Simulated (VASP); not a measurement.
Here is a VASP 6.6.1 calculation.

Contents of POSCAR:

```
SiC
1.0
    0.0000000000      2.1780523476      2.1780523476
    2.1780523476      0.0000000000      2.1780523476
    2.1780523476      2.1780523476      0.0000000000
Si C
1 1
Direct
    0.0000000000      0.0000000000      0.0000000000
    0.2500000000      0.2500000000      0.2500000000
```

File INCAR.step1:

```
SYSTEM = SiC
PREC = Accurate ; ENCUT = 500
EDIFF = 1E-8 ; ISMEAR = 0
SIGMA = 0.01 ; LREAL = .False.
LASPH = .True. ; NELM = 60
ALGO = Normal ; LWAVE = .True.
LCHARG = .False. ; METAGGA = R2SCAN
LMIXTAU = .True.
```

File INCAR.step2:

```
SYSTEM = SiC
PREC = Accurate ; ENCUT = 500
EDIFF = 1E-8 ; ISMEAR = 0
SIGMA = 0.01 ; LREAL = .False.
LASPH = .True. ; NELM = 1
ALGO = Exact ; LWAVE = .True.
LCHARG = .False. ; METAGGA = R2SCAN
LMIXTAU = .True. ; NBANDS = 58
LOPTICS = .True. ; ISTART = 1
```

The input INCAR.step3:

```
SYSTEM = SiC
PREC = Accurate ; ENCUT = 500
EDIFF = 1E-8 ; ISMEAR = 0
SIGMA = 0.01 ; LREAL = .False.
LASPH = .True. ; ALGO = EVGW0
LWAVE = .False. ; LCHARG = .False.
METAGGA = R2SCAN ; LMIXTAU = .True.
NELMGW = 1 ; NBANDS = 58
ENCUTGW = 60 ; NOMEGA = 48
PRECFOCK = Fast ; ISTART = 1
NBANDSGW = 12
```

Contents of KPOINTS:

```
regular mesh
0
Gamma
  4 4 4
  0 0 0
```

Potentials or basis: VASP PAW PBE potentials, release 64 (Si_GW, C_GW).

Run with:

```console
$ cat potpaw_PBE.64/Si_GW/POTCAR potpaw_PBE.64/C_GW/POTCAR > POTCAR
$ cp INCAR.step1 INCAR
$ mpirun -np 1 vasp_std > vasp.out
$ cp INCAR.step2 INCAR
$ mpirun -np 1 vasp_std > vasp.out
$ cp INCAR.step3 INCAR
$ mpirun -np 1 vasp_std > vasp.out
```

Problem. Estimate the quasiparticle gap.

Solution. 1.90 eV.

Problem. Predict the least direct quasiparticle gap.

Solution. 5.52 eV.

Problem. What does it give for the band gap on the k mesh, mean-field level?

Solution. 1.69 eV, indirect (least direct gap 5.04 eV).

Caveat: the k points lie up to 0.62 Å⁻¹ apart; bands, screening cutoff and mesh are small and nothing is extrapolated, so the quasiparticle values aren't converged. A k mesh can miss the band edges.

Cost: the VASP run behind this (2 atoms in its input) needed 92 s of wall time on one MPI rank of Intel Xeon 8259CL. The host was shared with other jobs.
